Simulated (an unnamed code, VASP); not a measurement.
Pt in VASP and in the unnamed code

INCAR

```
PREC = Accurate
ENCUT = 520
EDIFF = 1E-7
ISMEAR = -1
SIGMA = 0.05
LREAL = False
LASPH = True
NELM = 150
ALGO = Normal
ISIF = 2
LWAVE = False
LCHARG = False
ISPIN = 2
MAGMOM = 1
LORBIT = 11
LMAXMIX = 4
GGA = B5
ALDAX = 1.0
AGGAX = 1.0
AGGAC = 1.0
ALDAC = 0.0
NBANDS = 15
```

KPOINTS

```
regular mesh
0
Gamma
  22 22 22
```

The input POSCAR:

```
Pt
1.0
    0.0000000000      2.0781764367      2.0781764367
    2.0781764367      0.0000000000      2.0781764367
    2.0781764367      2.0781764367      0.0000000000
Pt
1
Direct
    0.0000000000      0.0000000000      0.0000000000
```

Input for the unnamed code:

```yaml
crystal:
  lattice:
    - [0.0, 2.0781764368, 2.0781764368]
    - [2.0781764368, 0.0, 2.0781764368]
    - [2.0781764368, 2.0781764368, 0.0]
  atoms:
    - { symbol: Pt, position: [0.0, 0.0, 0.0], spin: 1.0 }
hamiltonian:
  xc: blyp
  pseudopotentials:
    kind: paw
    paw:
      Pt: "pseudopotentials/Pt.paw"
basis:
  ecutwfc: 420
  fft_grid_basis: typed
kpoints:
  mp_grid: { grid: [22, 22, 22], shift: [0, 0, 0] }
magnetization:
  spin_polarized: true
scf:
  occupations: { method: fermi_dirac, width: 0.05 }
output:
  stress: true
```

Alike in both runs: task single point; functional BLYP; k mesh 22 × 22 × 22; occupations fermi-dirac, width 0.05 eV; collinear spin.

```csv
,VASP,unnamed code
version,VASP 6.6.1,unnamed code
potentials or method,"VASP PAW PBE potentials, release 64 (Pt)","plane waves (420 eV) with PAW, scalar-relativistic"
plane-wave cutoff (eV),520,420
valence electrons in the cell,10,18
```

The unnamed code gave:

* pressure (GPa): -12.3
* net moment per atom (μB): 0.00

What did VASP give for the same quantities?

Pressure (GPa): -11.6; net moment per atom (μB): 0.00.

VASP's potentials were made for PBE, not for BLYP. VASP's potentials hold 10 valence electrons a cell and the unnamed code's 18, so a difference there can come from the potentials and not from the codes. The unnamed code's warnings: seeded moment not kept.

Neither program's run includes spin-orbit coupling.
